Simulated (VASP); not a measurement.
# Cu (Pm-3n) in VASP: notebook

Runs on Cu. Level: revPBE. Tasks: single point, relaxation of cell and atoms.

Everything below comes from runs of VASP 6.6.1. Logs are shortened: lines on timing, memory, paths and dates and some standing lists are left out, and cuts for length are marked.

## 1. The cell of the first run

Symmetry: Pm-3n, No. 223, cubic system. Conventional cell: a = 4.655 Å, b = 4.655 Å, c = 4.655 Å, α = 90.00°, β = 90.00°, γ = 90.00°. Within 3.4 Å of Cu (site symmetry m-3) lie 12 Cu at 2.60 Å. Within 3.1 Å of Cu (site symmetry -4m2) lie 14 Cu at 2.33 to 2.85 Å.

## 2. Single point, revPBE

Input file INCAR:

```
PREC = Accurate
ENCUT = 520
EDIFF = 1E-6
ISMEAR = -1
SIGMA = 0.1
LREAL = False
LASPH = True
NELM = 80
ALGO = Normal
ISIF = 2
LWAVE = False
LCHARG = False
GGA = RE
NBANDS = 54
```

Input file KPOINTS:

```
Automatic mesh
0
Gamma
  6 6 6
```

Input file POSCAR:

```
Cu
1.0
    4.6547550904      0.0000000000      0.0000000000
    0.0000000000      4.6547550904      0.0000000000
    0.0000000000      0.0000000000      4.6547550904
Cu
8
Direct
    1.0000000000      1.0000000000      0.0000000000
    0.5000000000      0.5000000000      0.5000000000
    0.2500000000      0.0000000000      0.5000000000
    0.7500000000      0.0000000000      0.5000000000
    0.5000000000      0.2500000000      0.0000000000
    0.5000000000      0.7500000000      0.0000000000
    0.0000000000      0.5000000000      0.2500000000
    0.0000000000      0.5000000000      0.7500000000
```

Potentials or basis: VASP PAW PBE potentials, release 64 (Cu).

The run is started by

```bash
> cat potpaw_PBE.64/Cu/POTCAR > POTCAR
> mpirun -np 1 vasp_std > vasp.out
```

OUTCAR:

```text
PREC = Accurate
   ENCUT = 520
   EDIFF = 1E-6
   ISMEAR = -1
   LREAL = False
   LASPH = True
   NELM = 80
   ISIF = 2
   GGA = RE

 ion  position               nearest neighbor table
   1  0.000  0.000  0.000-   3 2.60   4 2.60   5 2.60   6 2.60   7 2.60   8 2.60   3 2.60   4 2.60
                             7 2.60   8 2.60   5 2.60   6 2.60
   2  0.500  0.500  0.500-   3 2.60   4 2.60   5 2.60   6 2.60   7 2.60   8 2.60   5 2.60   6 2.60
                             3 2.60   4 2.60   7 2.60   8 2.60
   3  0.250  0.000  0.500-   4 2.33   4 2.33   1 2.60   1 2.60   2 2.60   2 2.60
   4  0.750  0.000  0.500-   3 2.33   3 2.33   1 2.60   1 2.60   2 2.60   2 2.60
   5  0.500  0.250  0.000-   6 2.33   6 2.33   1 2.60   2 2.60   2 2.60   1 2.60
   6  0.500  0.750  0.000-   5 2.33   5 2.33   1 2.60   2 2.60   2 2.60   1 2.60
   7  0.000  0.500  0.250-   8 2.33   8 2.33   1 2.60   2 2.60   1 2.60   2 2.60
   8  0.000  0.500  0.750-   7 2.33   7 2.33   1 2.60   2 2.60   1 2.60   2 2.60

  LATTYP: Found a simple cubic cell.
 ALAT       =     4.6547550904

  Lattice vectors:

 A1 = (   4.6547550904,   0.0000000000,   0.0000000000)
 A2 = (   0.0000000000,   4.6547550904,   0.0000000000)
 A3 = (   0.0000000000,   0.0000000000,   4.6547550904)

Analysis of symmetry for initial positions (statically):
=====================================================================
 Subroutine PRICEL returns:
 Original cell was already a primitive cell.

 Routine SETGRP: Setting up the symmetry group for a
 simple cubic supercell.

 Subroutine GETGRP returns: Found 48 space group operations
 (whereof 24 operations were pure point group operations)
 out of a pool of 48 trial point group operations.

The static configuration has the point symmetry T_h .
 The point group associated with its full space group is O_h .

Analysis of symmetry for dynamics (positions and initial velocities):
=====================================================================
 Subroutine PRICEL returns:
 Original cell was already a primitive cell.

 Routine SETGRP: Setting up the symmetry group for a
 simple cubic supercell.

 Subroutine GETGRP returns: Found 48 space group operations
 (whereof 24 operations were pure point group operations)
 out of a pool of 48 trial point group operations.

The dynamic configuration has the point symmetry T_h .
 The point group associated with its full space group is O_h .

 Subroutine INISYM returns: Found 48 space group operations
 (whereof 24 operations are pure point group operations),
 and found     1 'primitive' translations

----------------------------------------------------------------------------------------

                                     Primitive cell

  volume of cell :     100.8534

  direct lattice vectors                    reciprocal lattice vectors
     4.654755090  0.000000000  0.000000000     0.214834074  0.000000000  0.000000000
     0.000000000  4.654755090  0.000000000     0.000000000  0.214834074  0.000000000
     0.000000000  0.000000000  4.654755090     0.000000000  0.000000000  0.214834074

  length of vectors
     4.654755090  4.654755090  4.654755090     0.214834074  0.214834074  0.214834074

  position of ions in fractional coordinates (direct lattice)
     0.000000000  0.000000000  0.000000000
     0.500000000  0.500000000  0.500000000
     0.250000000  0.000000000  0.500000000
     0.750000000  0.000000000  0.500000000
     0.500000000  0.250000000  0.000000000
     0.500000000  0.750000000  0.000000000
     0.000000000  0.500000000  0.250000000
     0.000000000  0.500000000  0.750000000

  ion indices of the primitive-cell ions
   primitive index   ion index
                 1           1
                 2           2
                 3           3
                 4           4
                 5           5
                 6           6
                 7           7
                 8           8

----------------------------------------------------------------------------------------

 KPOINTS: Automatic mesh

Automatic generation of k-mesh.
 Grid dimensions read from file:
 generate k-points for:    6    6    6

 Generating k-lattice:

  Cartesian coordinates                     Fractional coordinates (reciprocal lattice)
     0.035805679  0.000000000  0.000000000     0.166666667  0.000000000  0.000000000
     0.000000000  0.035805679  0.000000000     0.000000000  0.166666667  0.000000000
     0.000000000  0.000000000  0.035805679     0.000000000  0.000000000  0.166666667

  Length of vectors
     0.035805679  0.035805679  0.035805679

  Shift w.r.t. Gamma in fractional coordinates (k-lattice)
     0.000000000  0.000000000  0.000000000

 Subroutine IBZKPT returns following result:
 ===========================================

 Found     20 irreducible k-points:

 Following reciprocal coordinates:
            Coordinates               Weight
  0.000000  0.000000  0.000000      1.000000
  0.166667  0.000000  0.000000      6.000000
  0.333333  0.000000  0.000000      6.000000
  0.500000  0.000000  0.000000      3.000000
  0.166667  0.166667  0.000000     12.000000
  0.333333  0.166667  0.000000     24.000000
[... 12 lines left out ...]
  0.500000  0.500000  0.333333      6.000000
  0.500000  0.500000  0.500000      1.000000
   k-points           NKPTS =     20   k-points in BZ     NKDIM =     20   number of bands    NBANDS=     54
   number of dos      NEDOS =    301   number of ions     NIONS =      8
   total plane-waves  NPLWV =  46656
   dimension x,y,z NGX =    36 NGY =   36 NGZ =   36
   dimension x,y,z NGXF=    72 NGYF=   72 NGZF=   72
   ions per type =               8
   NGX,Y,Z   is equivalent  to a cutoff of  12.86, 12.86, 12.86 a.u.
   NGXF,Y,Z  is equivalent  to a cutoff of  25.72, 25.72, 25.72 a.u.
 SYSTEM =  unknown system
   PREC   = accura    normal or accurate (medium, high low for compatibility)
   ISTART =      0    job   : 0-new  1-cont  2-samecut
   ICHARG =      2    charge: 1-file 2-atom 10-const
   ISPIN  =      1    spin polarized calculation?
   LNONCOLLINEAR =      F non collinear calculations
   LSORBIT =      F    spin-orbit coupling
   LASPH  =      T    aspherical Exc in radial PAW
   ENCUT  =  520.0 eV  38.22 Ry    6.18 a.u.   8.65  8.65  8.65*2*pi/ulx,y,z
   NELM   =     80;   NELMIN=  2; NELMDL= -5     # of ELM steps
   EDIFF  = 0.1E-05   stopping-criterion for ELM
   LREAL  =      F    real-space projection
   EDIFFG = 0.1E-04   stopping-criterion for IOM
   NSW    =      0    number of steps for IOM
   IBRION =     -1    ionic relax: 0-MD 1-quasi-New 2-CG
   NFREE  =      0    steps in history (QN), initial steepest desc. (CG)
   ISIF   =      2    stress and relaxation
   ISYM   =      2    0-nonsym 1-usesym 2-fastsym
   POTIM  = 0.5000    time-step for ionic-motion
   TEBEG  =    0.0;   TEEND  =   0.0 temperature during run
   PSTRESS=    0.0 pullay stress
   NELECT =      88.0000    total number of electrons
   NUPDOWN=      -1.0000    fix difference up-down
   EMIN   =  10.00;   EMAX   =-10.00  energy-range for DOS
   EFERMI =   0.00;   METHOD = LEGACY
   ISMEAR =    -1;   SIGMA  =   0.10  broadening in eV -4-tet -1-fermi 0-gaus
   EFERMI_NEDOS =   21; number of points for ismear=-14 and -15
   IALGO  =     38    algorithm
   IMIX   =      4    mixing-type and parameters
     AMIX     =   0.40;   BMIX     =  1.00
     AMIX_MAG =   1.60;   BMIX_MAG =  1.00
  volume/ion in A,a.u.               =      12.61        85.07
  Fermi-wavevector in a.u.,A,eV,Ry     =   1.564368  2.956227 33.296814  2.447247
  Thomas-Fermi vector in A             =   2.667002
   LORBIT       =      0    0 simple, 1 ext, 2 COOP (PROOUT), +10 PAW based schemes
   GGA     = RE    functional components
   LHFCALC =     F    Hartree Fock is set to
   AEXX    =    0.0000 exact exchange contribution
   IVDW    =     0    specifies the selected vdW correction
   LEPSILON=     F    determine dielectric tensor
   LRPA    =     F    only Hartree local field effects (RPA)
 non-spin polarized calculation
  energy-cutoff  :      520.00
  volume of cell :      100.85
 maximum number of plane-waves:      2800
 NGX is ok and might be reduce to    36

 number of electron      87.9999851 magnetization

 Free energy of the ion-electron system (eV)
  ---------------------------------------------------
  ext. energy  EPLUGINS =         0.00000000
  ---------------------------------------------------
  free energy    TOTEN  =       -26.09648819 eV

  energy without entropy =      -25.99839024  energy(sigma->0) =      -26.04743922

 E-fermi :   6.9774     XC(G=0): -12.2384

 val. band max:        6.9214935160   @ k =   0.5000   0.1667   0.1667
 cond. band min:       6.9968831348   @ k =   0.1667   0.0000   0.0000
 fundamental gap:      0.0753896188
 Fermi energy:         6.9774186167

 k-point     1 :       0.0000    0.0000    0.0000
  band No.  band energies     occupation
      1      -1.9383      2.00000
      2       2.0628      2.00000
      3       2.0628      2.00000
      4       2.5244      2.00000
      5       3.0239      2.00000
      6       3.0239      2.00000
[... 46 lines left out ...]
     53      14.3887      0.00000
     54      14.3887      0.00000

 k-point     2 :       0.1667    0.0000    0.0000
  band No.  band energies     occupation
      1      -1.7360      2.00000
      2       1.8400      2.00000
      3       2.1741      2.00000
      4       2.3472      2.00000
      5       2.9880      2.00000
      6       2.9880      2.00000
[... 46 lines left out ...]
     53      14.5131      0.00000
     54      14.5184      0.00000
[... 967 lines left out ...]
     53      18.1738      0.00000
     54      18.1830      0.00000

 k-point    20 :       0.5000    0.5000    0.5000
  band No.  band energies     occupation
      1       2.2704      2.00000
      2       2.2704      2.00000
      3       2.2704      2.00000
      4       2.2704      2.00000
      5       2.2704      2.00000
      6       2.2704      2.00000
[... 46 lines left out ...]
     53      18.8866      0.00000
     54      18.8906      0.00000

------------------------ aborting loop because EDIFF is reached ----------------------------------------

  FORCE on cell =-STRESS in cart. coord.  units (eV):
  Direction    XX          YY          ZZ          XY          YZ          ZX
  --------------------------------------------------------------------------------------
  -------------------------------------------------------------------------------------
  Total        0.3512458      0.3512458      0.3512458      0.0000000     -0.0000000     -0.0000000
  in kB        5.5799616      5.5799616      5.5799616      0.0000000     -0.0000000     -0.0000000
  external PRESSURE =       5.5799616 kB  Pullay stress =       0.0000000 kB

 VOLUME and BASIS-vectors are now :
 -----------------------------------------------------------------------------
  energy-cutoff  :      520.00
  volume of cell :      100.85
      direct lattice vectors                 reciprocal lattice vectors
     4.654755090  0.000000000  0.000000000     0.214834074  0.000000000  0.000000000
     0.000000000  4.654755090  0.000000000     0.000000000  0.214834074  0.000000000
     0.000000000  0.000000000  4.654755090     0.000000000  0.000000000  0.214834074

 POSITION                                       TOTAL-FORCE (eV/Angst)
 -----------------------------------------------------------------------------------
      0.00000      0.00000      0.00000         0.000000     -0.000000      0.000000
      2.32738      2.32738      2.32738         0.000000     -0.000000      0.000000
      1.16369      0.00000      2.32738         0.000000     -0.000000     -0.000000
      3.49107      0.00000      2.32738        -0.000000      0.000000      0.000000
      2.32738      1.16369      0.00000         0.000000     -0.000000     -0.000000
      2.32738      3.49107      0.00000        -0.000000      0.000000      0.000000
      0.00000      2.32738      1.16369         0.000000     -0.000000     -0.000000
      0.00000      2.32738      3.49107        -0.000000      0.000000      0.000000
 -----------------------------------------------------------------------------------
    total drift:                                0.000000      0.000000     -0.000000

  FREE ENERGIE OF THE ION-ELECTRON SYSTEM (eV)
  ---------------------------------------------------
  free  energy   TOTEN  =       -26.0964881934 eV

  energy  without entropy=      -25.9983902372  energy(sigma->0) =      -26.04743922
```

Wall time 62 s (1 thread of Intel Xeon Platinum 8488C (Sapphire Rapids), shared host); peak memory 0.23 GiB.

Results:

```
Free energy            : -26.0965 eV
Pressure               : 0.6 GPa
Band gap on the k mesh : zero (bands 44 and 45 overlap by 1.77 eV)
```

Levels at points of the mesh, in eV from the Fermi level:
```
           k point  band 41  band 42  band 43  band 44  band 45  band 46  band 47  band 48
(0.00, 0.00, 0.00)    -1.60    -0.13    -0.13    -0.13     0.99     0.99     1.13     6.16
(0.50, 0.00, 0.00)    -1.40    -1.40     0.78     0.78     1.00     1.00     2.69     2.69
(0.50, 0.50, 0.00)    -1.61    -1.49    -1.49    -1.34     1.17     2.63     2.63     3.26
(0.50, 0.50, 0.50)    -0.99    -0.99    -0.99    -0.99    -0.99    -0.99    -0.79    -0.79
```

Caveat: the PAW data sets were made with another functional, which shifts forces and pressure a little.

[end of part 1 of 2]

The gap in the log of VASP goes by the Fermi energy; the results here count the filled bands.